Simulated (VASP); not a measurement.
# Mg15Ge8 (a cell with a defect) in VASP: single point with PBE

Aim: the single point of Mg15Ge8 (a cell with a defect) with PBE.

Program: VASP 6.6.1. These are calculated values, not measurements. Logs are shortened: lines on timing, memory, paths and dates and some standing lists are left out, and cuts for length are marked.

### 1 The cell of the first run

The cell holds a defect, 23 atoms: a = 9.035 Å, b = 9.035 Å, c = 9.035 Å, α = 60.00°, β = 60.00°, γ = 60.00°.

### 2 Single point, PBE

Input file INCAR:

```
SYSTEM = Mg15Ge8
PREC = Accurate ; ENCUT = 520
EDIFF = 1E-6 ; ISMEAR = -1
SIGMA = 0.05 ; LREAL = Auto
LASPH = .True. ; NELM = 80
ALGO = Normal ; ISIF = 2
LWAVE = .False. ; LCHARG = .True.
GGA = PE ; LELF = .True.
LVHAR = .True. ; NBANDS = 88
```

Input file KPOINTS:

```
Automatic mesh
0
Gamma
  2 2 2
  0 0 0
```

Input file POSCAR:

```
Mg15Ge8
1.0
    0.0000000000      6.3885880000      6.3885880000
    6.3885880000      0.0000000000      6.3885880000
    6.3885880000      6.3885880000      0.0000000000
Ge Mg
8 15
Direct
    0.0043454046     -0.0045833289      0.0057798374
    0.0004373423      0.0289971743      0.4996435832
   -0.0035094609      0.5055426176     -0.0065647526
    0.0004381250      0.4718867456      0.4996471834
    0.5003998536      0.0060712164     -0.0003373985
    0.5065831448     -0.0046104084      0.5035912474
    0.5004210633      0.4948201387     -0.0003398247
    0.4942805828      0.5054661531      0.4957168939
    0.1188453536      0.1265492469      0.1292113375
    0.3708653618      0.3743191766      0.3812623384
    0.1362131194      0.1146371467      0.6354409613
    0.3653852776      0.3854734411      0.8646142152
    0.1188345531      0.6263538985      0.1292222945
    0.3708663010      0.8744883846      0.3812576425
    0.3783004163      0.8725290315      0.8775684862
    0.6354551272      0.1154289492      0.1347078572
    0.8646421557      0.3862492776      0.3638191256
    0.6299769996      0.1265832920      0.6180602819
    0.8819951294      0.3743245769      0.8700968821
    0.6225427278      0.6283408791      0.1217315939
    1.0002632820      0.7504642653      0.4998206176
    0.6300017312      0.6263236102      0.6180677953
    0.8819617887      0.8745745539      0.8701026737
```

Potentials or basis: VASP PAW PBE potentials, release 64 (Ge_d, Mg).

Run with:

```console
$ cat potpaw_PBE.64/Ge_d/POTCAR potpaw_PBE.64/Mg/POTCAR > POTCAR
$ mpirun -np 1 vasp_std > vasp.out
```

OUTCAR:

```text
SYSTEM = Mg15Ge8
   PREC = Accurate
   ENCUT = 520
   EDIFF = 1E-6
   ISMEAR = -1
   LREAL = Auto
   LASPH = .True.
   NELM = 80
   ISIF = 2
   GGA = PE

 ion  position               nearest neighbor table
   1  0.004  0.995  0.006-  16 2.72  13 2.72   9 2.72  11 2.73  15 2.76  23 2.80  19 2.80
   2  0.000  0.029  0.500-  21 2.52  11 2.65  17 2.65   9 2.75  14 2.75  23 2.75  18 2.75
   3  0.996  0.506  0.993-  12 2.72  23 2.72  19 2.72  17 2.73  20 2.76  13 2.80   9 2.80
   4  0.000  0.472  0.500-  21 2.52  11 2.65  17 2.65  13 2.74  10 2.74  22 2.75  19 2.75
   5  0.500  0.006  1.000-  20 2.79  15 2.79  12 2.80  16 2.80   9 2.82  23 2.82  14 2.82  18 2.82
[... 21 lines left out ...]
  17  0.865  0.386  0.364-   2 2.65   4 2.65   8 2.73   3 2.73  20 3.09  13 3.16   9 3.16  22 3.16
                            18 3.16  11 3.47
  18  0.630  0.127  0.618-   6 2.72   2 2.75   8 2.80   5 2.82  17 3.16  10 3.17  23 3.22  12 3.23
                            15 3.23  21 3.55
  19  0.882  0.374  0.870-   3 2.72   4 2.75   1 2.80   7 2.82  11 3.16   9 3.17  22 3.22  20 3.23
                            16 3.23  21 3.55
  20  0.623  0.628  0.122-   3 2.76   8 2.76   7 2.79   5 2.79  17 3.09  15 3.12  19 3.23  23 3.23
                            14 3.23  10 3.23
  21  0.000  0.750  0.500-   2 2.52   4 2.52  23 3.55  18 3.55  22 3.55  19 3.55  14 3.55   9 3.55
                            13 3.55  10 3.55
  22  0.630  0.626  0.618-   6 2.72   4 2.75   8 2.80   7 2.82  17 3.16  14 3.17  19 3.22  15 3.23
                            12 3.23  21 3.55
  23  0.882  0.875  0.870-   3 2.72   2 2.75   1 2.80   5 2.82  11 3.16  13 3.17  18 3.22  20 3.23
                            16 3.23  21 3.55

  LATTYP: Found a face centered cubic cell.
 ALAT       =    12.7771760000

  Lattice vectors:

 A1 = (   0.0000000000,   6.3885880000,   6.3885880000)
 A2 = (   6.3885880000,   0.0000000000,   6.3885880000)
 A3 = (   6.3885880000,   6.3885880000,   0.0000000000)

Analysis of symmetry for initial positions (statically):
=====================================================================
 Subroutine PRICEL returns:
 Original cell was already a primitive cell.

 Routine SETGRP: Setting up the symmetry group for a
 face centered cubic supercell.

 Subroutine GETGRP returns: Found  1 space group operations
 (whereof  1 operations were pure point group operations)
 out of a pool of 48 trial point group operations.

The static configuration has the point symmetry C_1 .

Analysis of symmetry for dynamics (positions and initial velocities):
=====================================================================
 Subroutine PRICEL returns:
 Original cell was already a primitive cell.

 Routine SETGRP: Setting up the symmetry group for a
 face centered cubic supercell.

 Subroutine GETGRP returns: Found  1 space group operations
 (whereof  1 operations were pure point group operations)
 out of a pool of 48 trial point group operations.

The dynamic configuration has the point symmetry C_1 .

 Subroutine INISYM returns: Found  1 space group operations
 (whereof  1 operations are pure point group operations),
 and found     1 'primitive' translations

----------------------------------------------------------------------------------------

                                     Primitive cell

  volume of cell :     521.4884

  direct lattice vectors                    reciprocal lattice vectors
     0.000000000  6.388588000  6.388588000    -0.078264555  0.078264555  0.078264555
     6.388588000  0.000000000  6.388588000     0.078264555 -0.078264555  0.078264555
     6.388588000  6.388588000  0.000000000     0.078264555  0.078264555 -0.078264555

  length of vectors
     9.034827794  9.034827794  9.034827794     0.135558187  0.135558187  0.135558187

  position of ions in fractional coordinates (direct lattice)
     0.004345405  0.995416671  0.005779837
     0.000437342  0.028997174  0.499643583
     0.996490539  0.505542618  0.993435247
     0.000438125  0.471886746  0.499647183
     0.500399854  0.006071216  0.999662601
     0.506583145  0.995389592  0.503591247
[... 15 lines left out ...]
     0.630001731  0.626323610  0.618067795
     0.881961789  0.874574554  0.870102674

  ion indices of the primitive-cell ions
   primitive index   ion index
                 1           1
                 2           2
                 3           3
                 4           4
                 5           5
                 6           6
[... 15 lines left out ...]
                22          22
                23          23

----------------------------------------------------------------------------------------

 KPOINTS: Automatic mesh

Automatic generation of k-mesh.
 Grid dimensions read from file:
 generate k-points for:    2    2    2

 Generating k-lattice:

  Cartesian coordinates                     Fractional coordinates (reciprocal lattice)
    -0.039132278  0.039132278  0.039132278     0.500000000  0.000000000  0.000000000
     0.039132278 -0.039132278  0.039132278     0.000000000  0.500000000  0.000000000
     0.039132278  0.039132278 -0.039132278     0.000000000  0.000000000  0.500000000

  Length of vectors
     0.067779093  0.067779093  0.067779093

  Shift w.r.t. Gamma in fractional coordinates (k-lattice)
     0.000000000  0.000000000  0.000000000

 Subroutine IBZKPT returns following result:
 ===========================================

 Found      8 irreducible k-points:

 Following reciprocal coordinates:
            Coordinates               Weight
  0.000000  0.000000  0.000000      1.000000
  0.500000  0.000000  0.000000      1.000000
  0.000000  0.500000  0.000000      1.000000
  0.000000  0.000000  0.500000      1.000000
  0.500000  0.500000  0.500000      1.000000
  0.500000  0.500000  0.000000      1.000000
  0.000000  0.500000  0.500000      1.000000
  0.500000  0.000000  0.500000      1.000000
   k-points           NKPTS =      8   k-points in BZ     NKDIM =      8   number of bands    NBANDS=     88
   number of dos      NEDOS =    301   number of ions     NIONS =     23
   total plane-waves  NPLWV = 343000
   dimension x,y,z NGX =    70 NGY =   70 NGZ =   70
   dimension x,y,z NGXF=   140 NGYF=  140 NGZF=  140
   ions per type =               8  15
   NGX,Y,Z   is equivalent  to a cutoff of  12.88, 12.88, 12.88 a.u.
   NGXF,Y,Z  is equivalent  to a cutoff of  25.76, 25.76, 25.76 a.u.
 SYSTEM =  Mg15Ge8
   PREC   = accura    normal or accurate (medium, high low for compatibility)
   ISTART =      0    job   : 0-new  1-cont  2-samecut
   ICHARG =      2    charge: 1-file 2-atom 10-const
   ISPIN  =      1    spin polarized calculation?
   LNONCOLLINEAR =      F non collinear calculations
   LSORBIT =      F    spin-orbit coupling
   LASPH  =      T    aspherical Exc in radial PAW
   ENCUT  =  520.0 eV  38.22 Ry    6.18 a.u.  16.80 16.80 16.80*2*pi/ulx,y,z
   NELM   =     80;   NELMIN=  2; NELMDL= -5     # of ELM steps
   EDIFF  = 0.1E-05   stopping-criterion for ELM
   LREAL  =      T    real-space projection
   EDIFFG = 0.1E-04   stopping-criterion for IOM
   NSW    =      0    number of steps for IOM
   IBRION =     -1    ionic relax: 0-MD 1-quasi-New 2-CG
   NFREE  =      0    steps in history (QN), initial steepest desc. (CG)
   ISIF   =      2    stress and relaxation
   ISYM   =      2    0-nonsym 1-usesym 2-fastsym
   POTIM  = 0.5000    time-step for ionic-motion
   TEBEG  =    0.0;   TEEND  =   0.0 temperature during run
   PSTRESS=    0.0 pullay stress
   NELECT =     142.0000    total number of electrons
   NUPDOWN=      -1.0000    fix difference up-down
   EMIN   =  10.00;   EMAX   =-10.00  energy-range for DOS
   EFERMI =   0.00;   METHOD = LEGACY
   ISMEAR =    -1;   SIGMA  =   0.05  broadening in eV -4-tet -1-fermi 0-gaus
   EFERMI_NEDOS =   21; number of points for ismear=-14 and -15
   IALGO  =     38    algorithm
   IMIX   =      4    mixing-type and parameters
     AMIX     =   0.40;   BMIX     =  1.00
     AMIX_MAG =   1.60;   BMIX_MAG =  1.00
  volume/ion in A,a.u.               =      22.67       153.01
  Fermi-wavevector in a.u.,A,eV,Ry     =   1.061099  2.005187 15.319234  1.125932
  Thomas-Fermi vector in A             =   2.196504
   LORBIT       =      0    0 simple, 1 ext, 2 COOP (PROOUT), +10 PAW based schemes
   GGA     = PE    functional components
   LHFCALC =     F    Hartree Fock is set to
   AEXX    =    0.0000 exact exchange contribution
   IVDW    =     0    specifies the selected vdW correction
   LEPSILON=     F    determine dielectric tensor
   LRPA    =     F    only Hartree local field effects (RPA)
 non-spin polarized calculation
  energy-cutoff  :      520.00
  volume of cell :      521.49
 maximum number of plane-waves:     14163
 NGX is ok and might be reduce to    70

 number of electron     141.9999967 magnetization

 Free energy of the ion-electron system (eV)
  ---------------------------------------------------
  ext. energy  EPLUGINS =         0.00000000
  ---------------------------------------------------
  free energy    TOTEN  =       -62.12843454 eV

  energy without entropy =      -62.04508655  energy(sigma->0) =      -62.08676054

 E-fermi :   3.0462     XC(G=0):  -8.9110

 val. band max:        2.9538598188   @ k =   0.5000   0.5000   0.5000
 cond. band min:       3.0655832960   @ k =   0.5000   0.0000   0.0000
 fundamental gap:      0.1117234772
 Fermi energy:         3.0462360541

 k-point     1 :       0.0000    0.0000    0.0000
  band No.  band energies     occupation
      1     -20.5093      2.00000
      2     -20.5067      2.00000
      3     -20.5066      2.00000
      4     -20.5063      2.00000
      5     -20.4917      2.00000
      6     -20.4907      2.00000
[... 677 lines left out ...]
     82       6.1974      0.00000
     83       7.0459      0.00000
 [bands above 83 left out]

------------------------ aborting loop because EDIFF is reached ----------------------------------------

  FORCE on cell =-STRESS in cart. coord.  units (eV):
  Direction    XX          YY          ZZ          XY          YZ          ZX
  --------------------------------------------------------------------------------------
  -------------------------------------------------------------------------------------
  Total        2.6838427      0.7510557      2.6810942     -0.0015468      0.0007270      2.3463378
  in kB        8.2456140      2.3074808      8.2371698     -0.0047522      0.0022336      7.2086920
  external PRESSURE =       6.2634216 kB  Pullay stress =       0.0000000 kB

 VOLUME and BASIS-vectors are now :
 -----------------------------------------------------------------------------
  energy-cutoff  :      520.00
  volume of cell :      521.49
      direct lattice vectors                 reciprocal lattice vectors
     0.000000000  6.388588000  6.388588000    -0.078264555  0.078264555  0.078264555
     6.388588000  0.000000000  6.388588000     0.078264555 -0.078264555  0.078264555
     6.388588000  6.388588000  0.000000000     0.078264555  0.078264555 -0.078264555

 POSITION                                       TOTAL-FORCE (eV/Angst)
 -----------------------------------------------------------------------------------
      6.39623      0.06469      6.38707         0.008986      0.036431     -0.008669
      3.37727      3.19481      0.18804        -0.002909     -0.000801     -0.002411
      9.57635     12.71282      9.59587        -0.009112     -0.035507      0.007795
      6.20673      3.19484      3.01749         0.003718     -0.000286      0.004474
      6.42522      9.58328      3.23564         0.012231      0.000329      0.012839
      9.57637      6.45359      9.59549        -0.008684      0.036895      0.007966
[... 15 lines left out ...]
      7.94990      7.97340      8.02615         0.006145     -0.004308      0.005412
     11.14602     11.19322     11.22179        -0.005529      0.003968     -0.005590
 -----------------------------------------------------------------------------------
    total drift:                                0.002188     -0.000277      0.000362

  FREE ENERGIE OF THE ION-ELECTRON SYSTEM (eV)
  ---------------------------------------------------
  free  energy   TOTEN  =       -62.1284345387 eV

  energy  without entropy=      -62.0450865455  energy(sigma->0) =      -62.08676054
```

It took 10 min on 1 thread of Intel Xeon Platinum 8559C (Emerald Rapids), shared host; peak memory 0.78 GiB.

What came out:

```
Free energy            : -62.1284 eV
Pressure               : 0.6 GPa
Largest force          : 0.039 eV/Å
Band gap on the k mesh : zero (bands 71 and 72 overlap by 0.59 eV)
```

Forces on the atoms (eV/Å):
```
Ge   0.009  0.036 -0.009
Ge  -0.003 -0.001 -0.002
Ge  -0.009 -0.036  0.008
Ge   0.004  0.000  0.004
Ge   0.012  0.000  0.013
Ge  -0.009  0.037  0.008
Ge  -0.013  0.000 -0.012
Ge   0.009 -0.035 -0.008
Mg  -0.006 -0.005 -0.006
Mg   0.006  0.004  0.006
Mg   0.000  0.022  0.001
Mg   0.000  0.009  0.000
Mg   0.006 -0.005  0.006
Mg  -0.006  0.004 -0.005
Mg   0.000 -0.018  0.001
Mg  -0.001 -0.009 -0.001
Mg   0.000 -0.021  0.000
Mg  -0.006 -0.003 -0.006
Mg   0.005  0.004  0.006
Mg   0.001  0.018  0.000
Mg  -0.002  0.000 -0.002
Mg   0.006 -0.004  0.005
Mg  -0.006  0.004 -0.006
```

Levels at points of the mesh, in eV from the Fermi level:
```csv
k point,band 69,band 70,band 71,band 72,band 73,band 74
"(0.00, 0.00, 0.00)",-0.12,0.21,0.24,0.35,0.50,0.53
"(0.50, 0.00, 0.00)",-0.24,-0.10,-0.10,0.02,1.24,1.25
"(0.00, 0.50, 0.00)",-0.20,-0.09,0.04,0.06,1.15,1.38
"(0.00, 0.00, 0.50)",-0.24,-0.10,-0.10,0.02,1.24,1.25
"(0.50, 0.50, 0.50)",-0.20,-0.09,0.04,0.06,1.15,1.38
"(0.50, 0.50, 0.00)",-0.53,-0.40,-0.39,-0.35,1.73,1.83
"(0.00, 0.50, 0.50)",-0.53,-0.40,-0.39,-0.35,1.73,1.83
"(0.50, 0.00, 0.50)",-0.68,-0.54,-0.46,-0.22,1.68,1.80
```

Caveat: the k points lie up to 0.43 Å⁻¹ apart, too coarse for converged energies and pressures of a metal.

The gap in the log of VASP goes by the Fermi energy; the results here count the filled bands.